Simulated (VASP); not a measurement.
# Be2C (Fm-3m) in VASP: further runs

Be2C is run at these levels: PBEsol; tasks: elastic constants.

All numbers are computed with VASP 6.6.1; they aren't measurements. Logs are shortened: lines on timing, memory, paths and dates and some standing lists are left out, and cuts for length are marked.

## (1) The cell of the first run

It takes space group Fm-3m (No. 225, cubic). Conventional cell: a = 4.218 Å, b = 4.218 Å, c = 4.218 Å, α = 90.00°, β = 90.00°, γ = 90.00°. Within 2.4 Å of Be (site symmetry -43m) lie 4 C at 1.83 Å and 6 Be at 2.11 Å. C (site symmetry m-3m) has 8 Be at 1.83 Å within 2.4 Å.

## (2) Elastic constants, PBEsol

INCAR

```
ALGO     = Normal         # electronic algorithm
EDIFF    = 1E-8           # SCF threshold, eV
ENCUT    = 600            # plane-wave cutoff, eV
GGA      = PS             # functional
GGA_COMPAT= False        
IBRION   = 6              # ionic algorithm
ISIF     = 3              # what is computed and relaxed
ISMEAR   = 0              # smearing method
LASPH    = True           # aspherical terms in the spheres
LCHARG   = False          # write CHGCAR
LREAL    = False          # projectors in reciprocal space
LWAVE    = False          # write WAVECAR
NELM     = 120            # most SCF steps
NFREE    = 2            
NSW      = 1              # ionic steps
POTIM    = 0.015          # step
PREC     = Accurate       # precision mode
SIGMA    = 0.01           # smearing width, eV
```

KPOINTS

```
k-points
0
Gamma
  8 8 8
```

POSCAR

```
Be2C
1.0
    0.0000000000      2.1090475238      2.1090475238
    2.1090475238      0.0000000000      2.1090475238
    2.1090475238      2.1090475238      0.0000000000
Be C
2 1
Direct
    0.2500000000      0.2500000000      0.2500000000
    0.7500000000      0.7500000000      0.7500000000
    0.0000000000      0.0000000000      0.0000000000
```

Potentials or basis: VASP PAW PBE potentials, release 64 (Be, C).

Run with:

```console
> cat potpaw_PBE.64/Be/POTCAR potpaw_PBE.64/C/POTCAR > POTCAR
> mpirun -np 1 vasp_std > vasp.out
```

OUTCAR:

```text
EDIFF = 1E-8
   ENCUT = 600
   GGA = PS
   IBRION = 6
   ISIF = 3
   ISMEAR = 0
   LASPH = True
   LREAL = False
   NELM = 120
   NFREE = 2
   NSW = 1
   POTIM = 0.015
   PREC = Accurate

 ion  position               nearest neighbor table
   1  0.250  0.250  0.250-   3 1.83   3 1.83   3 1.83   3 1.83   2 2.11   2 2.11   2 2.11   2 2.11
                             2 2.11   2 2.11
   2  0.750  0.750  0.750-   3 1.83   3 1.83   3 1.83   3 1.83   1 2.11   1 2.11   1 2.11   1 2.11
                             1 2.11   1 2.11
   3  0.000  0.000  0.000-   2 1.83   2 1.83   2 1.83   1 1.83   2 1.83   1 1.83   1 1.83   1 1.83

  LATTYP: Found a face centered cubic cell.
 ALAT       =     4.2180950476

  Lattice vectors:

 A1 = (   0.0000000000,   2.1090475238,   2.1090475238)
 A2 = (   2.1090475238,   0.0000000000,   2.1090475238)
 A3 = (   2.1090475238,   2.1090475238,   0.0000000000)

Analysis of symmetry for initial positions (statically):
=====================================================================
 Subroutine PRICEL returns:
 Original cell was already a primitive cell.

 Routine SETGRP: Setting up the symmetry group for a
 face centered cubic supercell.

 Subroutine GETGRP returns: Found 48 space group operations
 (whereof 48 operations were pure point group operations)
 out of a pool of 48 trial point group operations.

The static configuration has the point symmetry O_h .

Analysis of symmetry for dynamics (positions and initial velocities):
=====================================================================
 Subroutine PRICEL returns:
 Original cell was already a primitive cell.

 Routine SETGRP: Setting up the symmetry group for a
 face centered cubic supercell.

 Subroutine GETGRP returns: Found 48 space group operations
 (whereof 48 operations were pure point group operations)
 out of a pool of 48 trial point group operations.

The dynamic configuration has the point symmetry O_h .

 Subroutine INISYM returns: Found 48 space group operations
 (whereof 48 operations are pure point group operations),
 and found     1 'primitive' translations

----------------------------------------------------------------------------------------

                                     Primitive cell

  volume of cell :      18.7624

  direct lattice vectors                    reciprocal lattice vectors
     0.000000000  2.109047524  2.109047524    -0.237073842  0.237073842  0.237073842
     2.109047524  0.000000000  2.109047524     0.237073842 -0.237073842  0.237073842
     2.109047524  2.109047524  0.000000000     0.237073842  0.237073842 -0.237073842

  length of vectors
     2.982643612  2.982643612  2.982643612     0.410623940  0.410623940  0.410623940

  position of ions in fractional coordinates (direct lattice)
     0.250000000  0.250000000  0.250000000
     0.750000000  0.750000000  0.750000000
     0.000000000  0.000000000  0.000000000

  ion indices of the primitive-cell ions
   primitive index   ion index
                 1           1
                 2           2
                 3           3

----------------------------------------------------------------------------------------

 KPOINTS: k-points

Automatic generation of k-mesh.
 Grid dimensions read from file:
 generate k-points for:    8    8    8

 Generating k-lattice:

  Cartesian coordinates                     Fractional coordinates (reciprocal lattice)
    -0.029634230  0.029634230  0.029634230     0.125000000  0.000000000  0.000000000
     0.029634230 -0.029634230  0.029634230     0.000000000  0.125000000  0.000000000
     0.029634230  0.029634230 -0.029634230     0.000000000  0.000000000  0.125000000

  Length of vectors
     0.051327992  0.051327992  0.051327992

  Shift w.r.t. Gamma in fractional coordinates (k-lattice)
     0.000000000  0.000000000  0.000000000

 Subroutine IBZKPT returns following result:
 ===========================================
[... 74 lines left out ...]
   LHFCALC =     F    Hartree Fock is set to
   AEXX    =    0.0000 exact exchange contribution
   IVDW    =     0    specifies the selected vdW correction
   LEPSILON=     F    determine dielectric tensor
   LRPA    =     F    only Hartree local field effects (RPA)
 finite differences with symmetry
 non-spin polarized calculation
 Gauss-broadening in eV      SIGMA  =   0.01
  energy-cutoff  :      600.00
  volume of cell :       18.76
 maximum number of plane-waves:       638
   NGX = 11   NGY = 11   NGZ = 11

--------------------------------------- Ionic step        1  -------------------------------------------

 number of electron       7.9999999 magnetization

 Free energy of the ion-electron system (eV)
  ---------------------------------------------------
  ext. energy  EPLUGINS =         0.00000000
  ---------------------------------------------------
  free energy    TOTEN  =       -18.34989219 eV

  energy without entropy =      -18.34989219  energy(sigma->0) =      -18.34989219

------------------------ aborting loop because EDIFF is reached ----------------------------------------

  FORCE on cell =-STRESS in cart. coord.  units (eV):
  Direction    XX          YY          ZZ          XY          YZ          ZX
  --------------------------------------------------------------------------------------
  -------------------------------------------------------------------------------------
  Total        1.8383866      1.8383866      1.8383866      0.0000000      0.0000000      0.0000000
  in kB      156.9850651    156.9850651    156.9850651      0.0000000      0.0000000      0.0000000
  external PRESSURE =     156.9850651 kB  Pullay stress =       0.0000000 kB
[... 92 lines left out ...]
  FREE ENERGIE OF THE ION-ELECTRON SYSTEM (eV)
  ---------------------------------------------------
  free  energy   TOTEN  =       -18.3133896205 eV

  energy  without entropy=      -18.3133896205  energy(sigma->0) =      -18.31338962

[... ionic steps 4 to 14 ...]

--------------------------------------- Ionic step       15  -------------------------------------------

 number of electron       7.9999999 magnetization

------------------------ aborting loop because EDIFF is reached ----------------------------------------
[... 69 lines left out ...]
--------------------------------------- Ionic step       17  -------------------------------------------

 number of electron       8.0000000 magnetization

 Free energy of the ion-electron system (eV)
  ---------------------------------------------------
  ext. energy  EPLUGINS =         0.00000000
  ---------------------------------------------------
  free energy    TOTEN  =       -18.34828988 eV

  energy without entropy =      -18.34828988  energy(sigma->0) =      -18.34828988

 E-fermi :   8.5136     XC(G=0): -11.8206

 val. band max:        8.4749770953   @ k =   0.0000   0.0000   0.0000
 cond. band min:       9.5648538304   @ k =   0.5000   0.5000   0.0000
 fundamental gap:      1.0898767350
 Fermi energy:         8.5135589158

 k-point     1 :       0.0000    0.0000    0.0000
  band No.  band energies     occupation
      1      -7.1414      2.00000
      2       8.4701      2.00000
      3       8.4701      2.00000
      4       8.4750      2.00000
      5      12.6990      0.00000
      6      12.7032      0.00000
      7      12.7032      0.00000
      8      16.0569      0.00000
[... 243 lines left out ...]
 k-point    24 :      -0.3750    0.2500    0.1250
  band No.  band energies     occupation
      1      -3.5859      2.00000
      2      -0.0858      2.00000
      3       4.1259      2.00000
      4       4.8262      2.00000
      5      13.7724      0.00000
      6      15.4637      0.00000
      7      18.9779      0.00000
      8      19.6428      0.00000

 [... further k-points ...]

------------------------ aborting loop because EDIFF is reached ----------------------------------------

  FORCE on cell =-STRESS in cart. coord.  units (eV):
  Direction    XX          YY          ZZ          XY          YZ          ZX
  --------------------------------------------------------------------------------------
  -------------------------------------------------------------------------------------
  Total        1.8419417      1.8425733      1.8425733     -0.0000000     -0.0000000      0.0000000
  in kB      157.2886453    157.3425791    157.3425791     -0.0000000     -0.0000000      0.0000000
  external PRESSURE =     157.3246012 kB  Pullay stress =       0.0000000 kB
[... 18 lines left out ...]
  FREE ENERGIE OF THE ION-ELECTRON SYSTEM (eV)
  ---------------------------------------------------
  free  energy   TOTEN  =       -18.3482898790 eV

  energy  without entropy=      -18.3482898790  energy(sigma->0) =      -18.34828988

 INTERNAL STRAIN TENSORS FROM STRAINED CELLS
 ============================================

 INTERNAL STRAIN TENSOR FOR ION    1 for displacements in x,y,z  (eV/Angst):
          X           Y           Z          XY          YZ          ZX
  --------------------------------------------------------------------------------
  x    -0.00000     0.00000     0.00000     0.00000     0.03293    -0.00000
  y    -0.00000     0.00000     0.00000    -0.00000     0.00000     0.03305
  z    -0.00000     0.00000     0.00000     0.03281     0.00000     0.00000

 INTERNAL STRAIN TENSORS FROM DISPLACED ATOMS
 ============================================

 INTERNAL STRAIN TENSOR FOR ION    1 for displacements in x,y,z  (eV/Angst):
          X           Y           Z          XY          YZ          ZX
  --------------------------------------------------------------------------------
  x    -0.00000     0.00000     0.00000     0.00000     0.02735     0.00000
  y    -0.00000    -0.00000    -0.00000     0.00000     0.00000     0.02735
  z     0.00000     0.00000    -0.00000     0.02735     0.00000     0.00000

 INTERNAL STRAIN TENSOR FOR ION    3 for displacements in x,y,z  (eV/Angst):
          X           Y           Z          XY          YZ          ZX
  --------------------------------------------------------------------------------
  x     0.00000     0.00000     0.00000     0.00000     0.00000     0.00000
  y     0.00000     0.00000     0.00000     0.00000     0.00000     0.00000
  z     0.00000     0.00000     0.00000     0.00000     0.00000     0.00000

 Eigenvectors and eigenvalues of the dynamical matrix
 ----------------------------------------------------

   1 f  =   22.996437 THz   144.490873 2PiTHz  767.078557 cm-1    95.105577 meV
             X         Y         Z           dx          dy          dz
      1.054524  1.054524  1.054524    -0.244735    0.234076   -0.620736
      3.163571  3.163571  3.163571     0.244735   -0.234076    0.620736
      0.000000  0.000000  0.000000    -0.000000    0.000000    0.000000
[... 43 lines left out ...]
   9 f/i=    0.000093 THz     0.000582 2PiTHz    0.003091 cm-1     0.000383 meV
             X         Y         Z           dx          dy          dz
      1.054524  1.054524  1.054524     0.011314   -0.140214   -0.529412
      3.163571  3.163571  3.163571     0.011314   -0.140214   -0.529412
      0.000000  0.000000  0.000000     0.013061   -0.161861   -0.611146

--------------------------------------------------------------------------------------------------------

 ELASTIC MODULI CONTR FROM IONIC RELAXATION (kBar)
 Direction    XX          YY          ZZ          XY          YZ          ZX
 --------------------------------------------------------------------------------
 XX          -0.0000     -0.0000      0.0000     -0.0000      0.0000      0.0000
 YY          -0.0000     -0.0000     -0.0000      0.0000     -0.0000      0.0000
 ZZ           0.0000     -0.0000     -0.0000      0.0000     -0.0000      0.0000
 XY          -0.0000      0.0000      0.0000     -0.0066      0.0000     -0.0000
 YZ           0.0000     -0.0000     -0.0000      0.0000     -0.0066      0.0000
 ZX           0.0000      0.0000      0.0000     -0.0000      0.0000     -0.0066
 --------------------------------------------------------------------------------

 TOTAL ELASTIC MODULI (kBar)
 Direction    XX          YY          ZZ          XY          YZ          ZX
 --------------------------------------------------------------------------------
 XX        6503.0679    380.9134    380.9134      0.0000     -0.0000     -0.0000
 YY         380.9134   6503.0679    380.9134      0.0000      0.0000      0.0000
 ZZ         380.9134    380.9134   6503.0679     -0.0000     -0.0000      0.0000
 XY           0.0000      0.0000     -0.0000   2558.5961      0.0000     -0.0000
 YZ          -0.0000      0.0000     -0.0000      0.0000   2558.5961      0.0000
 ZX          -0.0000      0.0000      0.0000     -0.0000      0.0000   2558.5961
 --------------------------------------------------------------------------------
```

Run time: 3.7 min. Hardware: 1 thread of AMD EPYC 7R43 (Zen 3), shared host; peak memory 0.15 GiB.

What came out:

```
Elastic constants C11, C12, C44 : 666, 54, 256 GPa
Voigt bulk modulus              : 258 GPa
Highest phonon frequency at Γ   : 767 cm⁻¹
```

Phonon frequencies in cm⁻¹ (negative: imaginary):
```
              q point                    frequencies
(0.000, 0.000, 0.000)  0 0 0 733 733 733 767 767 767
```

Elastic tensor in Voigt notation (GPa, in the Cartesian axes of the cell as first typed):
```
666  54  54   0   0   0
 54 666  54   0   0   0
 54  54 666   0   0   0
  0   0   0 256   0   0
  0   0   0   0 256   0
  0   0   0   0   0 256
```

Clamped-ion elastic tensor (GPa):
```
666  54  54   0   0   0
 54 666  54   0   0   0
 54  54 666   0   0   0
  0   0   0 256   0   0
  0   0   0   0 256   0
  0   0   0   0   0 256
```

Pressure term: the cell is under a pressure of 15.7 GPa, the mean of the first three numbers on the first "in kB" line of OUTCAR. By convention, VASP's IBRION = 6 tables give the curvature of the energy in logarithmic strain, while the moduli and stability follow from the slopes of stress against strain. In a stressed cell the two differ by the pressure in the nine constants of the upper-left block (C11, C12, …, C33). So 15.7 GPa was added to those nine, and the others, such as C44, are unchanged. That makes C11 666 GPa in place of 650, and the Voigt bulk modulus 258 GPa in place of 242. The table in the OUTCAR excerpt is as VASP printed it.

Caveat: the cell is under stress, which shifts elastic constants; the PAW data sets were made with another functional, which shifts forces and pressure a little.

(Continued in part 2 of 2.)
